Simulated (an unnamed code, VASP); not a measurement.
**One calculation of Ag, two programs**

POSCAR

```
Ag
1.0
   -1.7384367000      1.7384367000      1.6142626500
    1.7384367000     -1.7384367000      1.6142626500
    1.7384367000      1.7384367000     -1.6142626500
Ag
1
Direct
    0.0000000000      0.0000000000      0.0000000000
```

INCAR.step1

```
SYSTEM = Ag
ALGO = Normal
EDIFF = 1E-4
ENCUT = 520
GGA = PE
ISMEAR = 0
LASPH = .TRUE.
LCHARG = .FALSE.
LREAL = .FALSE.
LWAVE = .TRUE.
NBANDS = 12
NELM = 80
PREC = Accurate
SIGMA = 0.15
```

The input INCAR.step2:

```
SYSTEM = Ag
ALGO = Normal
EDIFF = 1E-7
ENCUT = 520
ISIF = 2
ISMEAR = 0
ISTART = 1
LASPH = .TRUE.
LCHARG = .TRUE.
LELF = .TRUE.
LMIXTAU = .TRUE.
LREAL = .FALSE.
LVHAR = .TRUE.
LWAVE = .FALSE.
METAGGA = R2SCAN
NBANDS = 12
NELM = 80
PREC = Accurate
SIGMA = 0.15
```

KPOINTS

```
k-points
0
G
  20 20 20
  0 0 0
```

Input for the unnamed code:

```yaml
crystal:
  lattice:
    - [-1.7384367, 1.7384367, 1.61426265]
    - [1.7384367, -1.7384367, 1.61426265]
    - [1.7384367, 1.7384367, -1.61426265]
  atoms:
    - { symbol: Ag, position: [0.0, 0.0, 0.0] }
basis:
  ecutwfc: 500
kpoints:
  mp_grid: { grid: [20, 20, 20] }
hamiltonian:
  xc: r2scan
scf:
  occupations: { method: gaussian, width: 0.15 }
output:
  forces: true
  stress: true
  eigenvalues: true
```

Change from the starting cell: strain +0.050 along x and y, -0.025 along z, atoms carried along.

Alike in both runs: task single point; functional r2SCAN; k mesh 20 × 20 × 20; occupations gaussian, width 0.15 eV; no spin polarisation.

|  | VASP | unnamed code |
| --- | --- | --- |
| version | VASP 6.6.1 | unnamed code |
| potentials or method | VASP PAW PBE potentials, release 64 (Ag) | scalar-relativistic, plane waves, PAW |
| plane-wave cutoff (eV) | 520 | 500 |
| valence electrons in the cell | 11 | 19 |

```csv
,VASP,unnamed code,unnamed code less VASP
gap on the k mesh at the Fermi level (eV),none,none,-
pressure (GPa),-8.2,-8.2,-0.02
"traceless stress, the component that is largest in VASP (GPa)",-0.19,-0.18,+0.007
```

VASP's potentials were made for PBE, not for r2SCAN. A gap of «none» marks a metal or a gap that the smearing closes. VASP's potentials hold 11 valence electrons a cell and the unnamed code's 19, so a difference there can come from the potentials and not from the codes.

Run times:

|  | unnamed code | VASP |
| --- | --- | --- |
| wall time | 34 s | not given |
| run on | 1 thread | 1 core |
| processor | Intel Xeon at 2.5 GHz (Skylake/Cascade Lake) | Intel Xeon Platinum 8488C (Sapphire Rapids) |
| launch command | `dft run input.yaml --threads 1 --pin off --max-ram 2560MiB --backend cpu --events-out ev --progress --plain --runs-dir out` | `mpirun -np 1 vasp_std > vasp.out` |

Each run was timed once on a host shared with other jobs, which can slow it. A time includes anything else that the run computed. The unnamed code was a development build.
